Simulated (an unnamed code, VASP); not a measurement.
# Sr2Br: VASP beside the unnamed code

```
Sr Br
1.0
     4.13589    0.00000    0.00000
     0.00000    7.60652    0.00000
     0.00000    0.00000    8.08637
Sr Br
4 2
Cartesian
  0.0000 5.7076 2.3486
  0.0000 1.8989 2.3486
  2.0679 1.9043 5.7378
  2.0679 5.7022 5.7378
  0.0000 0.0000 7.7370
  2.0679 3.8033 0.3494
```

Alike in both runs: functional PBE; k mesh 4 × 4 × 4; occupations gaussian, width 0.1 eV; no spin polarisation.

The unnamed code relaxed the structure, and its values are those at the end. VASP's run is a single point on that final structure, the one shown.

|  | VASP | unnamed code |
| --- | --- | --- |
| version | VASP 6.6.1 | unnamed code |
| potentials or method | VASP PAW PBE potentials, release 64 (Sr_sv, Br) | scalar-relativistic, plane waves, PAW |
| plane-wave cutoff (eV) | 520 | 420 |
| valence electrons in the cell | 54 | 54 |

```csv
,VASP,unnamed code,unnamed code less VASP
gap on the k mesh at the Fermi level (eV),none,none,-
pressure (GPa),0.1,0.0,-0.02
```

A gap of «none» marks a metal or a gap that the smearing closes. The functional is the same, so the differences come from potentials, cutoffs and numerics.

The k mesh is coarse, so the values compare programs but aren't converged.

How long it took:

- unnamed code: 162 s of wall time on 1 thread of an Arm Neoverse V2, started by `dft run input.yaml --threads 1 --pin off --max-ram 2560MiB --backend cpu --events-out ev --progress --plain --runs-dir out`.

Each run was timed once on a shared host, so it is rough. The unnamed code's time covers its whole relaxation, of 13 steps. The unnamed code was a development build. These times show the scale of the cost.
